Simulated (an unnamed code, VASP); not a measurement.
Ti in VASP and in the unnamed code

Contents of INCAR:

```
  PREC = Accurate
  ENCUT = 550
  EDIFF = 1E-6
  ISMEAR = 0
  SIGMA = 0.15
  LREAL = False
  LASPH = True
  NELM = 300
  ALGO = All
  ISIF = 2
  LWAVE = False
  LCHARG = False
  GGA = PS
  NBANDS = 25
  GGA_COMPAT = False
  ISEARCH = 1
  KPAR = 4
```

File KPOINTS:

```
regular mesh
0
Gamma
  12 12 14
```

POSCAR

```
Ti
1.0
    4.5420000000      0.0000000000      0.0000000000
   -2.2710000000      3.9334873840      0.0000000000
    0.0000000000      0.0000000000      2.7983103216
Ti
3
Direct
    0.0000000000      0.0000000000      0.0000000000
    0.3333333333      0.6666666667      0.5000000000
    0.6666666667      0.3333333333      0.5000000000
```

Input for the unnamed code:

```yaml
crystal:
  lattice:
    - [4.542, 0.0, 0.0]
    - [-2.271, 3.933487384, 0.0]
    - [0.0, 0.0, 2.7983103216]
  atoms:
    - { symbol: Ti, position: [0.0, 0.0, 0.0] }
    - { symbol: Ti, position: [0.3333333333, 0.6666666667, 0.5] }
    - { symbol: Ti, position: [0.6666666667, 0.3333333333, 0.5] }
basis:
  ecutwfc: 520.0
kpoints:
  mp_grid: { grid: [12, 12, 14] }
hamiltonian:
  xc: pbesol
  pseudopotentials: { kind: paw, paw: { folder: soft_1 } }
scf:
  occupations: { method: gaussian, width: 0.15 }
output:
  forces: true
  stress: true
  eigenvalues: true
```

Alike in both runs: task single point; functional PBEsol; k mesh 12 × 12 × 14; occupations gaussian, width 0.15 eV; no spin polarisation.

|  | VASP | unnamed code |
| --- | --- | --- |
| version | VASP 6.6.1 | unnamed code |
| potentials or method | VASP PAW PBE potentials, release 64 (Ti_sv) | scalar-relativistic, plane waves, PAW |
| plane-wave cutoff (eV) | 550 | 520 |
| valence electrons in the cell | 36 | 36 |

|  | VASP | unnamed code | unnamed code less VASP |
| --- | --- | --- | --- |
| gap on the k mesh at the Fermi level (eV) | none | none | - |
| pressure (GPa) | -1.6 | -1.4 | +0.18 |
| traceless stress, the component that is largest in VASP (GPa) | 0.78 | 0.77 | -0.011 |

VASP's potentials were made for PBE, not for PBEsol, and the unnamed code warns of the same on its side. A gap of «none» marks a metal or a gap that the smearing closes.

How long it took:

- unnamed code: 4.2 s of wall time on 2 threads of an Intel Xeon 6975P-C (Granite Rapids), started by `dft run input.yaml --threads 2 --pin off --max-ram 4096MiB --backend cpu --events-out ev --progress --plain --runs-dir out`.

Each time is that of a single run on a shared host, so it is rough. A run may also have computed things that aren't shown. The unnamed code was a development build. These times show the scale of the cost.
